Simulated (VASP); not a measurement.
# MgSi (Cmcm) in VASP: single point with PBEsol

Aim: the single point of MgSi with PBEsol.

Program: VASP 6.6.1. These are calculated values, not measurements. Logs are shortened: lines on timing, memory, paths and dates and some standing lists are left out, and cuts for length are marked.

### Step 1. The cell of the first run

Symmetry: Cmcm, No. 63, orthorhombic system. The conventional cell has a = 2.825 Å, b = 10.311 Å, c = 4.362 Å, α = 90.00°, β = 90.00°, γ = 90.00°. Mg (site symmetry m2m) has 7 Si at 2.72 to 2.84 Å and 6 Mg at 2.83 to 3.10 Å within 3.6 Å. Within 3.3 Å of Si (site symmetry m2m) lie 4 Si at 2.48 to 2.83 Å and 7 Mg at 2.72 to 2.84 Å.

### Step 2. Single point, PBEsol (strained)

The input, INCAR:

```
SYSTEM = MgSi
  PREC = Accurate
  ENCUT = 520
  EDIFF = 1E-6
  ISMEAR = 0
  SIGMA = 0.1
  LREAL = .FALSE.
  LASPH = .TRUE.
  NELM = 80
  ALGO = Normal
  ISIF = 2
  LWAVE = .FALSE.
  LCHARG = .TRUE.
  GGA = PS
  LELF = .TRUE.
  LVHAR = .TRUE.
  NBANDS = 14
```

The input, KPOINTS:

```
Automatic mesh
0
G
  14 14 10
  0 0 0
```

The input, POSCAR:

```
MgSi
1.0
    1.4125566066     -5.1553120618      0.0000000000
    1.4125566066      5.1553120618      0.0000000000
    0.0000000000      0.0000000000      4.3623997114
Mg Si
2 2
Direct
    0.8317138551      0.1682861449      0.7500000000
    0.1682861449      0.8317138551      0.2500000000
    0.4423934406      0.5576065594      0.2500000000
    0.5576065594      0.4423934406      0.7500000000
```

Potentials or basis: VASP PAW PBE potentials, release 64 (Mg, Si).

On the command line:

```
> cat potpaw_PBE.64/Mg/POTCAR potpaw_PBE.64/Si/POTCAR > POTCAR
> mpirun -np 1 vasp_std > vasp.out
```

OUTCAR:

```text
SYSTEM = MgSi
   PREC = Accurate
   ENCUT = 520
   EDIFF = 1E-6
   ISMEAR = 0
   LREAL = .FALSE.
   LASPH = .TRUE.
   NELM = 80
   ISIF = 2
   GGA = PS

 ion  position               nearest neighbor table
   1  0.832  0.168  0.750-   4 2.72   4 2.72   4 2.83   3 2.84   3 2.84   3 2.84   3 2.84   2 3.10
                             2 3.10   2 3.10   2 3.10
   2  0.168  0.832  0.250-   3 2.72   3 2.72   3 2.83   4 2.84   4 2.84   4 2.84   4 2.84   1 3.10
                             1 3.10   1 3.10   1 3.10
   3  0.442  0.558  0.250-   4 2.48   4 2.48   2 2.72   2 2.72   2 2.83   1 2.84   1 2.84   1 2.84
                             1 2.84
   4  0.558  0.442  0.750-   3 2.48   3 2.48   1 2.72   1 2.72   1 2.83   2 2.84   2 2.84   2 2.84
                             2 2.84

  LATTYP: Found a base centered orthorhombic cell.
 ALAT       =     2.8251132132
 B/A-ratio  =     3.6496321901
 C/A-ratio  =     1.5441504047

  Lattice vectors:

 A1 = (   1.4125566066,  -5.1553120618,   0.0000000000)
 A2 = (   1.4125566066,   5.1553120618,   0.0000000000)
 A3 = (   0.0000000000,   0.0000000000,   4.3623997114)

Analysis of symmetry for initial positions (statically):
=====================================================================
 Subroutine PRICEL returns:
 Original cell was already a primitive cell.

 Routine SETGRP: Setting up the symmetry group for a
 base centered orthorhombic supercell.

 Subroutine GETGRP returns: Found  8 space group operations
 (whereof  4 operations were pure point group operations)
 out of a pool of  8 trial point group operations.

The static configuration has the point symmetry C_2h.
 The point group associated with its full space group is D_2h.

Analysis of symmetry for dynamics (positions and initial velocities):
=====================================================================
 Subroutine PRICEL returns:
 Original cell was already a primitive cell.

 Routine SETGRP: Setting up the symmetry group for a
 base centered orthorhombic supercell.

 Subroutine GETGRP returns: Found  8 space group operations
 (whereof  4 operations were pure point group operations)
 out of a pool of  8 trial point group operations.

The dynamic configuration has the point symmetry C_2h.
 The point group associated with its full space group is D_2h.

 Subroutine INISYM returns: Found  8 space group operations
 (whereof  4 operations are pure point group operations),
 and found     1 'primitive' translations

----------------------------------------------------------------------------------------

                                     Primitive cell

  volume of cell :      63.5355

  direct lattice vectors                    reciprocal lattice vectors
     1.412556607 -5.155312062  0.000000000     0.353968115 -0.096987339  0.000000000
     1.412556607  5.155312062  0.000000000     0.353968115  0.096987339  0.000000000
     0.000000000  0.000000000  4.362399711     0.000000000  0.000000000  0.229231631

  length of vectors
     5.345330544  5.345330544  4.362399711     0.367014946  0.367014946  0.229231631

  position of ions in fractional coordinates (direct lattice)
     0.831713855  0.168286145  0.750000000
     0.168286145  0.831713855  0.250000000
     0.442393441  0.557606559  0.250000000
     0.557606559  0.442393441  0.750000000

  ion indices of the primitive-cell ions
   primitive index   ion index
                 1           1
                 2           2
                 3           3
                 4           4

----------------------------------------------------------------------------------------

 KPOINTS: Automatic mesh

Automatic generation of k-mesh.
 Grid dimensions read from file:
 generate k-points for:   14   14   10

 Generating k-lattice:

  Cartesian coordinates                     Fractional coordinates (reciprocal lattice)
     0.025283437 -0.006927667  0.000000000     0.071428571  0.000000000  0.000000000
     0.025283437  0.006927667  0.000000000     0.000000000  0.071428571  0.000000000
     0.000000000  0.000000000  0.022923163     0.000000000  0.000000000  0.100000000

  Length of vectors
     0.026215353  0.026215353  0.022923163

  Shift w.r.t. Gamma in fractional coordinates (k-lattice)
     0.000000000  0.000000000  0.000000000

 Subroutine IBZKPT returns following result:
 ===========================================

 Found    342 irreducible k-points:

 Following reciprocal coordinates:
            Coordinates               Weight
  0.000000  0.000000  0.000000      1.000000
  0.071429  0.000000  0.000000      4.000000
  0.142857  0.000000  0.000000      4.000000
  0.214286  0.000000  0.000000      4.000000
  0.285714  0.000000  0.000000      4.000000
  0.357143  0.000000  0.000000      4.000000
[... 16 lines left out ...]
  0.214286  0.142857  0.000000      4.000000
  0.285714  0.142857  0.000000      4.000000
 [... further k-points ...]
   k-points           NKPTS =    342   k-points in BZ     NKDIM =    342   number of bands    NBANDS=     14
   number of dos      NEDOS =    301   number of ions     NIONS =      4
   total plane-waves  NPLWV =  51200
   dimension x,y,z NGX =    40 NGY =   40 NGZ =   32
   dimension x,y,z NGXF=    80 NGYF=   80 NGZF=   64
   ions per type =               2   2
   NGX,Y,Z   is equivalent  to a cutoff of  12.44, 12.44, 12.19 a.u.
   NGXF,Y,Z  is equivalent  to a cutoff of  24.88, 24.88, 24.39 a.u.
 SYSTEM =  MgSi
   PREC   = accura    normal or accurate (medium, high low for compatibility)
   ISTART =      0    job   : 0-new  1-cont  2-samecut
   ICHARG =      2    charge: 1-file 2-atom 10-const
   ISPIN  =      1    spin polarized calculation?
   LNONCOLLINEAR =      F non collinear calculations
   LSORBIT =      F    spin-orbit coupling
   LASPH  =      T    aspherical Exc in radial PAW
   ENCUT  =  520.0 eV  38.22 Ry    6.18 a.u.   9.94  9.94  8.11*2*pi/ulx,y,z
   NELM   =     80;   NELMIN=  2; NELMDL= -5     # of ELM steps
   EDIFF  = 0.1E-05   stopping-criterion for ELM
   LREAL  =      F    real-space projection
   EDIFFG = 0.1E-04   stopping-criterion for IOM
   NSW    =      0    number of steps for IOM
   IBRION =     -1    ionic relax: 0-MD 1-quasi-New 2-CG
   NFREE  =      0    steps in history (QN), initial steepest desc. (CG)
   ISIF   =      2    stress and relaxation
   ISYM   =      2    0-nonsym 1-usesym 2-fastsym
   POTIM  = 0.5000    time-step for ionic-motion
   TEBEG  =    0.0;   TEEND  =   0.0 temperature during run
   PSTRESS=    0.0 pullay stress
   NELECT =      12.0000    total number of electrons
   NUPDOWN=      -1.0000    fix difference up-down
   EMIN   =  10.00;   EMAX   =-10.00  energy-range for DOS
   EFERMI =   0.00;   METHOD = LEGACY
   ISMEAR =     0;   SIGMA  =   0.10  broadening in eV -4-tet -1-fermi 0-gaus
   EFERMI_NEDOS =   21; number of points for ismear=-14 and -15
   IALGO  =     38    algorithm
   IMIX   =      4    mixing-type and parameters
     AMIX     =   0.40;   BMIX     =  1.00
     AMIX_MAG =   1.60;   BMIX_MAG =  1.00
  volume/ion in A,a.u.               =      15.88       107.19
  Fermi-wavevector in a.u.,A,eV,Ry     =   0.939283  1.774988 12.003776  0.882253
  Thomas-Fermi vector in A             =   2.066580
   LORBIT       =      0    0 simple, 1 ext, 2 COOP (PROOUT), +10 PAW based schemes
   GGA     = PS    functional components
   LHFCALC =     F    Hartree Fock is set to
   AEXX    =    0.0000 exact exchange contribution
   IVDW    =     0    specifies the selected vdW correction
   LEPSILON=     F    determine dielectric tensor
   LRPA    =     F    only Hartree local field effects (RPA)
 non-spin polarized calculation
 Gauss-broadening in eV      SIGMA  =   0.10
  energy-cutoff  :      520.00
  volume of cell :       63.54
 maximum number of plane-waves:      1734
   NGX = 19   NGY = 19   NGZ = 17

 number of electron      12.0000000 magnetization

 Free energy of the ion-electron system (eV)
  ---------------------------------------------------
  ext. energy  EPLUGINS =         0.00000000
  ---------------------------------------------------
  free energy    TOTEN  =       -14.53959873 eV

  energy without entropy =      -14.53233098  energy(sigma->0) =      -14.53596485

 E-fermi :   6.9094     XC(G=0): -10.2662

 val. band max:        6.9074557402   @ k =  -0.3571   0.0714   0.3000
 cond. band min:       6.9279516162   @ k =   0.2143   0.2143   0.3000
 fundamental gap:      0.0204958760
 Fermi energy:         6.9094303677

 k-point     1 :       0.0000    0.0000    0.0000
  band No.  band energies     occupation
      1      -5.4583      2.00000
      2       0.0407      2.00000
      3       1.7904      2.00000
      4       1.8297      2.00000
      5       3.2154      2.00000
      6       7.8329      0.00000
      7       8.6408      0.00000
      8       8.9758      0.00000
      9       9.8271      0.00000
     10      11.2072      0.00000
     11      14.0437      0.00000
     12      14.6280      0.00000
     13      15.5359      0.00000
     14      16.9054      0.00000

 k-point     2 :       0.0714    0.0000    0.0000
  band No.  band energies     occupation
      1      -5.3650      2.00000
      2       0.0847      2.00000
      3       1.9107      2.00000
      4       1.9193      2.00000
      5       3.3175      2.00000
      6       7.8291      0.00000
      7       8.5249      0.00000
      8       9.1555      0.00000
      9       9.9185      0.00000
     10      10.1953      0.00000
     11      13.1707      0.00000
     12      15.3272      0.00000
     13      16.2081      0.00000
     14      17.0130      0.00000
[... 343 lines left out ...]
      1      -3.3019      2.00000
      2       2.0952      2.00000
      3       2.5527      2.00000
      4       3.6293      2.00000
      5       4.0554      2.00000
      6       4.8105      2.00000
      7       6.4792      2.00000
      8       9.4404      0.00000
      9      10.1394      0.00000
     10      10.2395      0.00000
     11      10.3908      0.00000
     12      11.4996      0.00000
     13      12.3355      0.00000
     14      13.5016      0.00000

 k-point    24 :       0.2857    0.1429    0.0000
  band No.  band energies     occupation
      1      -2.4825      2.00000
      2       1.2450      2.00000
      3       2.6817      2.00000
      4       4.2112      2.00000
      5       4.3958      2.00000
      6       5.0694      2.00000
      7       6.4484      2.00000
      8       9.1311      0.00000
      9       9.2079      0.00000
     10       9.7730      0.00000
     11      10.1974      0.00000
     12      12.0170      0.00000
     13      12.2897      0.00000
     14      13.1130      0.00000

 [... further k-points ...]

------------------------ aborting loop because EDIFF is reached ----------------------------------------

  FORCE on cell =-STRESS in cart. coord.  units (eV):
  Direction    XX          YY          ZZ          XY          YZ          ZX
  --------------------------------------------------------------------------------------
  -------------------------------------------------------------------------------------
  Total        3.0115204      3.0372022      2.3390477      0.0000000      0.0000000      0.0000000
  in kB       75.9416656     76.5892843     58.9838872      0.0000000      0.0000000      0.0000000
  external PRESSURE =      70.5049457 kB  Pullay stress =       0.0000000 kB

 VOLUME and BASIS-vectors are now :
 -----------------------------------------------------------------------------
  energy-cutoff  :      520.00
  volume of cell :       63.54
      direct lattice vectors                 reciprocal lattice vectors
     1.412556607 -5.155312062  0.000000000     0.353968115 -0.096987339  0.000000000
     1.412556607  5.155312062  0.000000000     0.353968115  0.096987339  0.000000000
     0.000000000  0.000000000  4.362399711     0.000000000  0.000000000  0.229231631

 POSITION                                       TOTAL-FORCE (eV/Angst)
 -----------------------------------------------------------------------------------
      1.41256     -3.42018      3.27180         0.000000      0.305226     -0.000000
      1.41256      3.42018      1.09060         0.000000     -0.305226     -0.000000
      1.41256      0.59396      1.09060         0.000000      0.836974      0.000000
      1.41256     -0.59396      3.27180         0.000000     -0.836974     -0.000000
 -----------------------------------------------------------------------------------
    total drift:                                0.000000      0.000000     -0.000000

  FREE ENERGIE OF THE ION-ELECTRON SYSTEM (eV)
  ---------------------------------------------------
  free  energy   TOTEN  =       -14.5395987251 eV

  energy  without entropy=      -14.5323309799  energy(sigma->0) =      -14.53596485
```

Wall time 2.9 min (1 thread of Intel Xeon Platinum 8488C (Sapphire Rapids), shared host); peak memory 0.43 GiB.

What came out:

- Free energy: -14.5396 eV
- Pressure: 7.1 GPa
- Largest force: 0.837 eV/Å
- Band gap on the k mesh: zero (bands 6 and 7 overlap by 3.25 eV)

Forces on the atoms (eV/Å):
```
Mg   0.000  0.305  0.000
Mg   0.000 -0.305  0.000
Si   0.000  0.837  0.000
Si   0.000 -0.837  0.000
```

Caveat: the cell differs from its parent crystal (strained); the cell stands under pressure; the PAW data sets were made with another functional, which shifts forces and pressure a little.

The gap in the log of VASP goes by the Fermi energy; the results here count the filled bands.